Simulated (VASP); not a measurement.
# MgO in VASP: further runs

The runs below take MgO through single point, with PBE.

Program: VASP 6.6.1. These are calculated values, not measurements. Logs are shortened: lines on timing, memory, paths and dates and some standing lists are left out, and cuts for length are marked.

### Step 1. The cell of the first run

The typed cell holds 12 atoms: a = 3.521 Å, b = 3.521 Å, c = 13.219 Å, α = 75.21°, β = 77.83°, γ = 60.00°.

### Step 2. Single point, PBE (the part above a cut slid along it)

INCAR reads:

```
SYSTEM = MgO
PREC = Accurate
ENCUT = 520
EDIFF = 1E-6
ISMEAR = 0
SIGMA = 0.05
LREAL = .False.
LASPH = .True.
NELM = 100
ALGO = Normal
ISIF = 2
LWAVE = .False.
LCHARG = .True.
GGA = PE
LELF = .True.
LVHAR = .True.
NBANDS = 36
```

KPOINTS reads:

```
regular mesh
0
Gamma
  7 7 2
  0 0 0
```

POSCAR reads:

```
MgO
1.0
   -3.5213164963      0.0000000000      0.0000000000
   -1.7606582481     -3.0495495406      0.0000000000
   -2.7877088929     -2.2871621555     12.7181472718
Mg O
6 6
Direct
    0.6319375000      0.6041541667      0.0833500000
    0.4930486111      0.3541541667      0.4166833333
    0.3541597222      0.1041541667      0.7500166667
   -0.0486180556     -0.3541791667      0.9166833333
    0.2291597222      0.1458208333      0.2500166667
    0.0902708333     -0.1041791667      0.5833500000
    0.2847152778     -0.0208458333      0.9166833333
    0.5624930556      0.4791541667      0.2500166667
    0.4236041667      0.2291541667      0.5833500000
    0.2986041667      0.2708208333      0.0833500000
    0.1597152778      0.0208208333      0.4166833333
    0.0208263889     -0.2291791667      0.7500166667
```

Potentials or basis: VASP PAW PBE potentials, release 64 (Mg, O).

Started as:

```
$ cat potpaw_PBE.64/Mg/POTCAR potpaw_PBE.64/O/POTCAR > POTCAR
$ mpirun -np 1 vasp_std > vasp.out
```

OUTCAR:

```text
SYSTEM = MgO
   PREC = Accurate
   ENCUT = 520
   EDIFF = 1E-6
   ISMEAR = 0
   LREAL = .False.
   LASPH = .True.
   NELM = 100
   ISIF = 2
   GGA = PE

 ion  position               nearest neighbor table
   1  0.632  0.604  0.083-  10 2.03  10 2.03  10 2.03   8 2.12   4 2.26   7 2.48   5 2.94   5 2.94
                             5 2.94   4 3.51   4 3.66
   2  0.493  0.354  0.417-  11 2.03  11 2.03  11 2.03   8 2.12   9 2.12   5 2.94   5 2.94   5 2.94
                             6 2.94   6 2.94   6 2.94
   3  0.354  0.104  0.750-  12 2.03  12 2.03  12 2.03   7 2.12   9 2.12   4 2.94   4 2.94   4 2.94
                             6 2.94   6 2.94   6 2.94
   4  0.951  0.646  0.917-   7 2.03   7 2.03   7 2.03  12 2.12   1 2.26  10 2.48   3 2.94   3 2.94
                             3 2.94   1 3.51   1 3.66
   5  0.229  0.146  0.250-   8 2.03   8 2.03   8 2.03  11 2.12  10 2.12   2 2.94   2 2.94   2 2.94
                             1 2.94   1 2.94   1 2.94
   6  0.090  0.896  0.583-   9 2.03   9 2.03   9 2.03  12 2.12  11 2.12   3 2.94   2 2.94   3 2.94
                             2 2.94   2 2.94   3 2.94
   7  0.285  0.979  0.917-   4 2.03   4 2.03   4 2.03   3 2.12   1 2.48
   8  0.562  0.479  0.250-   5 2.03   5 2.03   5 2.03   2 2.12   1 2.12
   9  0.424  0.229  0.583-   6 2.03   6 2.03   6 2.03   3 2.12   2 2.12
  10  0.299  0.271  0.083-   1 2.03   1 2.03   1 2.03   5 2.12   4 2.48
  11  0.160  0.021  0.417-   2 2.03   2 2.03   2 2.03   5 2.12   6 2.12
  12  0.021  0.771  0.750-   3 2.03   3 2.03   3 2.03   4 2.12   6 2.12

  LATTYP: Found a triclinic cell.
 ALAT       =     6.0990990812
 B/A-ratio  =     0.5773502692
 C/A-ratio  =     2.4101693581
 COS(alpha) =     0.0099811497
 COS(beta)  =     0.2593178765
 COS(gamma) =     0.8660254038

  Lattice vectors:

 A1 = (   0.0000000001,  -6.0990990812,   0.0000000000)
 A2 = (  -1.7606582481,  -3.0495495406,   0.0000000000)
 A3 = (   6.3090253893,  -3.8119369257, -12.7181472718)

Analysis of symmetry for initial positions (statically):
=====================================================================
 Subroutine PRICEL returns:
 Original cell was already a primitive cell.

 Routine SETGRP: Setting up the symmetry group for a
 triclinic supercell.

 Subroutine GETGRP returns: Found  2 space group operations
 (whereof  1 operations were pure point group operations)
 out of a pool of  2 trial point group operations.

The static configuration has the point symmetry C_1 .
 The point group associated with its full space group is S_2 .

Analysis of symmetry for dynamics (positions and initial velocities):
[... 146 lines left out ...]
   EFERMI =   0.00;   METHOD = LEGACY
   ISMEAR =     0;   SIGMA  =   0.05  broadening in eV -4-tet -1-fermi 0-gaus
   EFERMI_NEDOS =   21; number of points for ismear=-14 and -15
   IALGO  =     38    algorithm
   IMIX   =      4    mixing-type and parameters
     AMIX     =   0.40;   BMIX     =  1.00
     AMIX_MAG =   1.60;   BMIX_MAG =  1.00
  volume/ion in A,a.u.               =      11.38        76.80
  Fermi-wavevector in a.u.,A,eV,Ry     =   1.155315  2.183229 18.160411  1.334753
  Thomas-Fermi vector in A             =   2.291944
   LORBIT       =      0    0 simple, 1 ext, 2 COOP (PROOUT), +10 PAW based schemes
   GGA     = PE    functional components
   LHFCALC =     F    Hartree Fock is set to
   AEXX    =    0.0000 exact exchange contribution
   IVDW    =     0    specifies the selected vdW correction
   LEPSILON=     F    determine dielectric tensor
   LRPA    =     F    only Hartree local field effects (RPA)
 non-spin polarized calculation
 Gauss-broadening in eV      SIGMA  =   0.05
  energy-cutoff  :      520.00
  volume of cell :      136.57
 maximum number of plane-waves:      3732
 NGX is ok and might be reduce to    28

 number of electron      48.0000002 magnetization

 Free energy of the ion-electron system (eV)
  ---------------------------------------------------
  ext. energy  EPLUGINS =         0.00000000
  ---------------------------------------------------
  free energy    TOTEN  =       -68.87421748 eV

  energy without entropy =      -68.87421748  energy(sigma->0) =      -68.87421748

 E-fermi :   2.2687     XC(G=0):  -9.9493

 val. band max:        2.0286498851   @ k =   0.0000   0.0000   0.0000
 cond. band min:       4.7905953298   @ k =   0.0000   0.0000   0.0000
 fundamental gap:      2.7619454447
 Fermi energy:         2.2687289275

 k-point     1 :       0.0000    0.0000    0.0000
  band No.  band energies     occupation
      1     -14.9197      2.00000
      2     -14.6135      2.00000
      3     -14.5667      2.00000
      4     -13.9488      2.00000
      5     -13.9090      2.00000
      6     -13.5667      2.00000
[... 925 lines left out ...]
     35      13.0181      0.00000
     36      13.1795      0.00000

 [... further k-points ...]

------------------------ aborting loop because EDIFF is reached ----------------------------------------

  FORCE on cell =-STRESS in cart. coord.  units (eV):
  Direction    XX          YY          ZZ          XY          YZ          ZX
  --------------------------------------------------------------------------------------
  -------------------------------------------------------------------------------------
  Total       -3.5835380     -2.7413123      6.1069929      2.1473296     -2.6213031      3.9323434
  in kB      -42.0395432    -32.1591451     71.6429390     25.1909585    -30.7512821     46.1314825
  external PRESSURE =      -0.8519164 kB  Pullay stress =       0.0000000 kB

 VOLUME and BASIS-vectors are now :
 -----------------------------------------------------------------------------
  energy-cutoff  :      520.00
  volume of cell :      136.57
      direct lattice vectors                 reciprocal lattice vectors
    -3.521316496  0.000000000  0.000000000    -0.283984697  0.163958642 -0.032761585
    -1.760658248 -3.049549541  0.000000000     0.000000000 -0.327917283 -0.058970854
    -2.787708893 -2.287162155 12.718147272     0.000000000  0.000000000  0.078627805

 POSITION                                       TOTAL-FORCE (eV/Angst)
 -----------------------------------------------------------------------------------
     -3.52132     -2.03303      1.06006         1.661994     -0.685188      2.902346
     -3.52132     -2.03303      5.29944        -0.000667     -0.000348      0.001204
     -3.52132     -2.03303      9.53882        -0.013714      0.018975     -0.024386
     -7.04263     -4.06607     11.65851        -1.661994      0.685188     -2.902346
     -1.76066     -1.01652      3.17975         0.013714     -0.018975      0.024386
     -3.52132     -4.06607      7.41913         0.000667      0.000348     -0.001204
     -5.28197     -5.08258     11.65851        -0.227765      0.489526     -0.189164
     -3.52132     -2.03303      3.17975        -0.021128     -0.002947     -0.008834
     -3.52132     -2.03303      7.41913         0.001305     -0.000670     -0.001804
     -1.76066     -1.01652      1.06006         0.227765     -0.489526      0.189164
     -1.76066     -1.01652      5.29944        -0.001305      0.000670      0.001804
     -3.52132     -4.06607      9.53882         0.021128      0.002947      0.008834
 -----------------------------------------------------------------------------------
    total drift:                               -0.000021     -0.000005     -0.000013

  FREE ENERGIE OF THE ION-ELECTRON SYSTEM (eV)
  ---------------------------------------------------
  free  energy   TOTEN  =       -68.8742174755 eV

  energy  without entropy=      -68.8742174755  energy(sigma->0) =      -68.87421748
```

OSZICAR:

```text
N       E                     dE             d eps       ncg     rms          rms(c)
DAV:   1     0.250311355930E+03    0.25031E+03   -0.22899E+04  3600   0.119E+03
DAV:   2    -0.606410741154E+02   -0.31095E+03   -0.29628E+03  4696   0.260E+02
DAV:   3    -0.807241000789E+02   -0.20083E+02   -0.19971E+02  4480   0.690E+01
DAV:   4    -0.808831993085E+02   -0.15910E+00   -0.15897E+00  4416   0.699E+00
DAV:   5    -0.808845079224E+02   -0.13086E-02   -0.13084E-02  4364   0.622E-01    0.193E+01
DAV:   6    -0.690970712200E+02    0.11787E+02   -0.47720E+01  4164   0.332E+01    0.646E+00
DAV:   7    -0.689476790178E+02    0.14939E+00   -0.83350E-01  3940   0.494E+00    0.389E+00
DAV:   8    -0.688775922887E+02    0.70087E-01   -0.33793E-01  4228   0.448E+00    0.742E-01
DAV:   9    -0.688711013761E+02    0.64909E-02   -0.37676E-02  4492   0.102E+00    0.212E-01
DAV:  10    -0.688744257679E+02   -0.33244E-02   -0.61077E-03  3968   0.406E-01    0.156E-01
DAV:  11    -0.688741677994E+02    0.25797E-03   -0.12076E-03  4320   0.207E-01    0.399E-02
DAV:  12    -0.688742023644E+02   -0.34565E-04   -0.21700E-04  4008   0.882E-02    0.163E-02
DAV:  13    -0.688742171255E+02   -0.14761E-04   -0.16103E-05  4044   0.242E-02    0.118E-02
DAV:  14    -0.688742173104E+02   -0.18493E-06   -0.10398E-05  4012   0.172E-02    0.217E-03
DAV:  15    -0.688742174755E+02   -0.16504E-06   -0.65283E-07  2796   0.637E-03
   1 F= -.68874217E+02 E0= -.68874217E+02  d E =-.279532E-13
```

Wall time 2.7 min (1 thread of Intel Xeon 6975P-C (Granite Rapids), shared host); peak memory 0.36 GiB.

Results:

* Free energy: -68.8742 eV
* Pressure: -0.1 GPa
* Largest force: 3.414 eV/Å
* Band gap on the k mesh: 2.76 eV

Forces in eV/Å, atoms in the order of the input:
```
Mg   1.662 -0.685  2.902
Mg  -0.001  0.000  0.001
Mg  -0.014  0.019 -0.024
Mg  -1.662  0.685 -2.902
Mg   0.014 -0.019  0.024
Mg   0.001  0.000 -0.001
O   -0.228  0.490 -0.189
O   -0.021 -0.003 -0.009
O    0.001 -0.001 -0.002
O    0.228 -0.490  0.189
O   -0.001  0.001  0.002
O    0.021  0.003  0.009
```

Caveat: the cell differs from its parent crystal (the part above a cut slid along it); the stress differs along the axes, from -4 to 7 GPa; forces of over 1 eV/Å act on the atoms, so gaps and moduli don't describe the material at rest. A k mesh can miss the band edges.

(Part 1 of 2 ends here.)
